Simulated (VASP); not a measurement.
# TiAl36N36 (a cell with a defect) in VASP: notebook, part 2 of 2

VASP 6.6.1.

## 4. Single point, PBE

The input, INCAR:

```
SYSTEM = TiAl36N36
PREC = Accurate
ENCUT = 520
EDIFF = 1E-6
ISMEAR = -1
SIGMA = 0.01
LREAL = Auto
LASPH = .True.
NELM = 120
ALGO = Normal
ISIF = 2
LWAVE = .False.
LCHARG = .False.
GGA = PE
NBANDS = 192
GGA_COMPAT = .False.
```

The input, KPOINTS:

```
Automatic mesh
0
Gamma
  1 1 1
  0.25 0.25 0.25
```

The input, POSCAR:

```
TiAl36N36
1.0
    9.3892708700      0.0000000900      0.0000000000
   -4.6946355100      8.1313470500      0.0000000000
    0.0000000000      0.0000000000     10.0348065900
Al N Ti
36 36 1
Direct
    0.2252916869      0.1162100171      0.2472282827
    0.1114332089      0.2255741858      0.5026677849
    0.2218919213      0.1128627243      0.7517629695
    0.1113354870      0.2237918243      0.9985336449
    0.2190092228      0.4492384789      0.2500709882
    0.1092923632      0.5571324114      0.5006075558
    0.2232509515      0.4469159855      0.7528774902
    0.1098719321      0.5563346346      0.9981294517
    0.2202895919      0.7779129265      0.2486133617
    0.1168631378      0.8927084215      0.5061004370
    0.2231041625      0.7782551822      0.7509826854
    0.1131377281      0.8904175342      0.9940295222
    0.5586035098      0.1098344400      0.2474906694
    0.4407194340      0.2154989757      0.5056017726
    0.5569159836      0.1113994944      0.7514244477
    0.4447146204      0.2213679909      0.9936849216
    0.5085342584      0.3919400973      0.2638132560
    0.4398819438      0.5565626375      0.5011437894
    0.5534711848      0.4439718202      0.7429990736
    0.4561292233      0.5604247280      1.0003290955
    0.5497806181      0.7917341261      0.2563470434
    0.4429858176      0.8907602782      0.5020192422
    0.5555615083      0.7793992694      0.7502331941
    0.4449626903      0.8896113910      0.9976431444
    0.8938143214      0.1211198973      0.2533483807
    0.7774976762      0.2250880351      0.5014896854
    0.8887221978      0.1116696796      0.7539280336
    0.7795472503      0.2231745760      1.0004763829
    0.8858871313      0.4392209431      0.2491573682
    0.7764449590      0.5574773653      0.4930876301
    0.8882680294      0.4462442567      0.7484467122
    0.7699513461      0.5560650533      0.9913949921
    0.9473430739      0.8543437972      0.2684541028
    0.7775690542      0.8962743670      0.5038858452
    0.8903025730      0.7798882376      0.7441966054
    0.7748637252      0.8746091990      1.0040137704
    0.2205569700      0.1123122620      0.4387278380
    0.1150897222      0.2278199391      0.1906320748
    0.2218917890      0.1130475645      0.9393423695
    0.1119443435      0.2242755079      0.6921399967
    0.2196370317      0.4466296861      0.4401880555
    0.1072563413      0.5570127511      0.1893068873
    0.2260372660      0.4483555993      0.9433756311
    0.1116007996      0.5568764883      0.6901885889
    0.2215449603      0.7797047575      0.4394205270
    0.1345967819      0.9060470476      0.1830237567
    0.2236901775      0.7786936089      0.9399149765
    0.1155712227      0.8916493104      0.6911463552
    0.5550617480      0.1119648374      0.4389294363
    0.4323519150      0.1992843192      0.1831445363
    0.5570320733      0.1113875652      0.9403900230
    0.4430138500      0.2184576490      0.6909641893
    0.5444487436      0.4367000854      0.4467910726
    0.4430373267      0.5552489560      0.1992699094
    0.5478168418      0.4371834001      0.9284719059
    0.4434575108      0.5577931839      0.6890616115
    0.5548321844      0.7804918313      0.4433632039
    0.4409494633      0.8890449412      0.1882070156
    0.5545228482      0.7808297827      0.9384333336
    0.4444491258      0.8901217616      0.6902910323
    0.8906495515      0.1168026545      0.4433306173
    0.7796728792      0.2173356910      0.1907665068
    0.8876507863      0.1072508546      0.9435435467
    0.7780275176      0.2228563015      0.6908281627
    0.8880914961      0.4461059032      0.4396728487
    0.7297891512      0.4751178262      0.1758703553
    0.8887881159      0.4455251876      0.9372475608
    0.7772383069      0.5567348069      0.6841688416
    0.8941969874      0.7896816948      0.4477561137
    0.7813341072      0.9032129467      0.2015494750
    0.8977377703      0.7817056485      0.9299966986
    0.7771989502      0.8911683249      0.6910744057
    0.7017811462      0.6447039961      0.2137945541
```

The run is started by

```bash
$ cat potpaw_PBE.64/Al/POTCAR potpaw_PBE.64/N/POTCAR potpaw_PBE.64/Ti_sv/POTCAR > POTCAR
$ mpirun -np 1 vasp_std > vasp.out
```

Wall time 69 min (1 thread of Oxide Virtual Turin-like, shared host); peak memory 1.1 GiB.

It converged, with:

```
Free energy            : -533.4830 eV
Pressure               : 5.7 GPa
Largest force          : 0.155 eV/Å
Band gap on the k mesh : 0.58 eV
```

Forces on the atoms (eV/Å):
```
Al  -0.022  0.011  0.012
Al  -0.025  0.011 -0.005
Al   0.034 -0.011  0.004
Al  -0.030  0.016 -0.001
Al   0.038 -0.004 -0.012
Al  -0.023  0.013  0.003
Al   0.027 -0.012  0.009
Al  -0.022  0.008 -0.003
Al   0.032  0.000 -0.001
Al  -0.017  0.022 -0.003
Al   0.029 -0.012  0.004
Al  -0.027  0.023  0.003
Al   0.039 -0.035 -0.002
Al  -0.030  0.000  0.001
Al   0.014 -0.009  0.001
Al  -0.033  0.003  0.012
Al  -0.001 -0.014  0.019
Al  -0.021  0.021 -0.002
Al   0.024 -0.011 -0.010
Al  -0.040  0.007  0.000
Al   0.069 -0.001  0.006
Al  -0.019  0.023  0.002
Al   0.023 -0.017  0.003
Al  -0.020  0.016  0.009
Al   0.009 -0.040  0.010
Al  -0.026  0.007 -0.004
Al   0.029 -0.012  0.010
Al  -0.021  0.011  0.012
Al   0.030 -0.012 -0.010
Al  -0.033  0.018 -0.002
Al   0.018 -0.018  0.007
Al   0.004  0.012  0.000
Al  -0.003 -0.017 -0.005
Al  -0.030  0.017 -0.006
Al   0.026 -0.019 -0.008
Al  -0.010  0.042  0.009
N    0.034 -0.008 -0.008
N    0.016  0.004  0.006
N    0.039 -0.025 -0.014
N   -0.038  0.019 -0.003
N    0.029 -0.020 -0.002
N   -0.025 -0.038 -0.001
N    0.027 -0.033  0.013
N   -0.036  0.021 -0.003
N    0.040 -0.021 -0.003
N   -0.037 -0.031  0.008
N    0.038 -0.026  0.000
N   -0.048  0.022 -0.008
N    0.042 -0.032  0.000
N   -0.025  0.060  0.005
N    0.041 -0.026  0.001
N   -0.045  0.018  0.015
N    0.052 -0.013 -0.009
N   -0.076  0.066 -0.016
N    0.039  0.014  0.031
N   -0.040  0.022 -0.005
N    0.030 -0.027  0.014
N   -0.033  0.021 -0.009
N    0.028 -0.031 -0.014
N   -0.027  0.021 -0.005
N    0.045 -0.016  0.003
N   -0.036  0.035 -0.018
N    0.049 -0.007 -0.012
N   -0.040  0.025  0.005
N    0.038 -0.014 -0.006
N    0.118  0.091  0.001
N    0.034 -0.010 -0.006
N   -0.048  0.031  0.005
N    0.028 -0.037 -0.010
N   -0.059  0.005 -0.001
N    0.008 -0.029  0.019
N   -0.042  0.026  0.003
Ti  -0.116 -0.095 -0.038
```

Stress tensor (GPa, compression positive):
```
 4.63  0.84 -0.61
 0.84  7.40  0.28
-0.61  0.28  4.95
```

Levels at points of the mesh, in eV from the valence-band top:
| k point | band 146 | band 147 | band 148 | band 149 | band 150 | band 151 | band 152 | band 153 | band 154 | band 155 |
| --- | --- | --- | --- | --- | --- | --- | --- | --- | --- | --- |
| (0.25, 0.25, 0.25) | -3.42 | -3.36 | -2.93 | -0.14 | 0.00 | 0.58 | 1.06 | 1.43 | 1.64 | 1.78 |

## 5. Overview

```tsv
cell	gap on the mesh (eV)	pressure (GPa)	largest force (eV/Å)
as given, atomic positions A	0.19	4.3	1.24
as given, atomic positions B	0.60	4.8	0.41
as given, atomic positions C	0.58	5.7	0.15
```

Alike in all rows: task single point; level PBE; potentials or basis VASP PAW PBE potentials, release 64 (Al, N, Ti_sv); no spin polarisation; k mesh 1 × 1 × 1, shifted; cutoff (eV) 520; smearing fermi-dirac 0.01 eV.

Total energies depend on the potentials used, so only differences within one code and one set of settings carry meaning.
